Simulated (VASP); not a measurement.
Input of a VASP 6.6.1 run:

The input INCAR:

```
ALGO = Normal
EDIFF = 1E-6
ENCUT = 600
GGA = PE
GGA_COMPAT = F
ISIF = 2
ISMEAR = -1
LASPH = T
LCHARG = F
LREAL = F
LWAVE = F
NBANDS = 17
NELM = 120
PREC = Accurate
SIGMA = 0.1
```

File KPOINTS:

```
k-points
0
Gamma
  6 12 12
```

Contents of POSCAR:

```
Ni
1.0
    0.0000000000      3.5439000000      3.5439000000
    1.7719500000      0.0000000000      1.7719500000
    1.7719500000      1.7719500000      0.0000000000
Ni
2
Direct
    0.0000000000      0.0000000000      0.0000000000
    0.5000000000      0.0000000000      0.0000000000
```

Potentials or basis: VASP PAW PBE potentials, release 64 (Ni).

The run is started by

```console
$ cat potpaw_PBE.64/Ni/POTCAR > POTCAR
$ mpirun -np 1 vasp_std > vasp.out
```

Question: What does it give for the pressure?

Answer: -4.8 GPa.

Question: What does it give for the band gap on the k mesh?

Answer: Zero (band 10 reaches 9.04 eV, above the bottom of band 11 at 8.24 eV).

Caveat: the run has no spin polarisation. Spin polarisation is off, so any magnetic state and its effect on volume and gap are missing.

Cost: the PBE single point behind this (2 atoms in its input) took 29 s on one MPI rank of Intel Xeon 6975P-C. The host was shared, so the time is rough.
